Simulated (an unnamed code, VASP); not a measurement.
# Ge2Sb3O in VASP and in the unnamed code

```
Ge Sb O
1.0
    -2.75666    2.75666    4.94389
     2.75666   -2.75666    4.94389
     2.75666    2.75666   -4.94389
Ge Sb O
2 3 1
Cartesian
  0.0000 0.0000 1.7822
  0.0000 0.0000 8.1056
  0.0000 2.7567 2.4719
  2.7567 0.0000 2.4719
  0.0000 0.0000 4.9439
  0.0000 0.0000 0.0000
```

Alike in both runs: functional PBE; k mesh 10 × 10 × 10; occupations gaussian, width 0.1 eV; no spin polarisation.

The unnamed code relaxed the structure, and its values are those at the end. VASP's run is a single point on that final structure, the one shown.

|  | VASP | unnamed code |
| --- | --- | --- |
| version | VASP 6.6.1 | unnamed code |
| potentials or method | VASP PAW PBE potentials, release 64 (Ge_d, Sb, O) | scalar-relativistic, plane waves, PAW |
| plane-wave cutoff (eV) | 520 | 420 |
| valence electrons in the cell | 49 | 79 |

```tsv
	VASP	unnamed code	unnamed code less VASP
gap on the k mesh at the Fermi level (eV)	none	none	-
pressure (GPa)	-0.1	0.0	+0.09
rms of the force components (eV/Å)	0.006	0.000	-0.0060
```

A gap of «none» marks a metal or a gap that the smearing closes. VASP's potentials hold 49 valence electrons a cell and the unnamed code's 79, so a difference there can come from the potentials and not from the codes.

Neither program's run includes spin-orbit coupling.

Time and hardware:

|  | VASP | unnamed code |
| --- | --- | --- |
| wall time | not given | 12 min |
| run on | 1 core | 1 thread |
| processor | virtual AMD Turin | Intel Xeon at 2.5 GHz (Skylake/Cascade Lake) |
| launch command | `mpirun -np 1 vasp_std > vasp.out` | `dft run input.yaml --threads 1 --pin off --max-ram 2560MiB --backend cpu --events-out ev --progress --plain --runs-dir out` |

Each time is that of a single run on a shared host, so it is rough. The unnamed code's time covers its whole relaxation, of 8 steps. The unnamed code was a development build.
